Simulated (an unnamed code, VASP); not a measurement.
## InAs: VASP beside the unnamed code

INCAR

```
SYSTEM = InAs
PREC     = Accurate       ! precision mode
ENCUT    = 400            ! plane-wave cutoff, eV
EDIFF    = 1E-6           ! SCF threshold, eV
ISMEAR   = 0              ! smearing method
SIGMA    = 0.01           ! smearing width, eV
LREAL    = .FALSE.        ! projectors in reciprocal space
LASPH    = .TRUE.         ! aspherical terms in the spheres
NELM     = 120            ! most SCF steps
ALGO     = Normal         ! electronic algorithm
ISIF     = 2              ! what is computed and relaxed
LWAVE    = .FALSE.        ! write WAVECAR
LCHARG   = .FALSE.        ! write CHGCAR
LDIPOL   = .TRUE.       
IDIPOL   = 3            
DIPOL    = 0.5 0.5 0.500
GGA      = PE             ! functional
IVDW     = 12             ! dispersion correction
NBANDS   = 16             ! bands
GGA_COMPAT= .FALSE.      
NELMDL   = -8
```

The input KPOINTS:

```
Automatic mesh
0
G
  9 9 1
  0 0 0
```

The input POSCAR:

```
InAs
1.0
    4.3420000000      0.0000000000      0.0000000000
   -2.1710000000      3.7602823032      0.0000000000
    0.0000000000      0.0000000000     28.0000000000
In As
1 1
Direct
    0.3333333333      0.6666666667      0.5179285714
    0.6666666667      0.3333333333      0.4820714286
```

Input for the unnamed code:

```yaml
crystal:
  lattice:
    - [4.342, 0.0, 0.0]
    - [-2.171, 3.7602823032, 0.0]
    - [0.0, 0.0, 28.0]
  atoms:
    - { symbol: In, position: [0.3333333333, 0.6666666667, 0.5179285714] }
    - { symbol: As, position: [0.6666666667, 0.3333333333, 0.4820714286] }
  periodic: [true, true, false]
basis:
  ecutwfc: 420
kpoints:
  mp_grid: { grid: [9, 9, 1] }
hamiltonian:
  xc: pbe
  pseudopotentials: { kind: paw, paw: { folder: soft_1 } }
  dispersion: d3bj
scf:
  occupations: { method: gaussian, width: 0.01 }
output:
  forces: true
  stress: true
  eigenvalues: true
```

Alike in both runs: task single point; functional PBE; dispersion D3(BJ); k mesh 9 × 9 × 1; occupations gaussian, width 0.01 eV; no spin polarisation.

```csv
,VASP,unnamed code
version,VASP 6.6.1,unnamed code
potentials or method,"VASP PAW PBE potentials, release 64 (In_d, As), cutoff 400 eV","scalar-relativistic, plane waves, PAW"
valence electrons in the cell,18,28
```

|  | VASP | unnamed code | unnamed code less VASP |
| --- | --- | --- | --- |
| gap on the k mesh at the Fermi level (eV) | 0.82 | 0.84 | +0.011 |
| least direct gap on the mesh (eV) | 0.91 | 0.92 | +0.006 |
| rms of the force components (eV/Å) | 0.626 | 0.628 | +0.0017 |

Atom by atom the forces differ by 0.002 eV/Å (rms over components). VASP's potentials hold 18 valence electrons a cell and the unnamed code's 28, so a difference there can come from the potentials and not from the codes.

Cost of the runs:

|  | VASP | unnamed code |
| --- | --- | --- |
| wall time | not given | 9.6 s |
| run on | 1 core | 1 thread |
| processor | Intel Xeon 6975P-C (Granite Rapids) | Intel Xeon Platinum 8488C (Sapphire Rapids) |
| launch command | `mpirun -np 1 vasp_std > vasp.out` | `dft run input.yaml --threads 1 --pin off --max-ram 3072MiB --backend cpu --events-out ev --progress --plain --runs-dir out` |

Each run was timed once on a shared host, so it is rough. A time includes anything else that the run computed. The unnamed code was a development build.
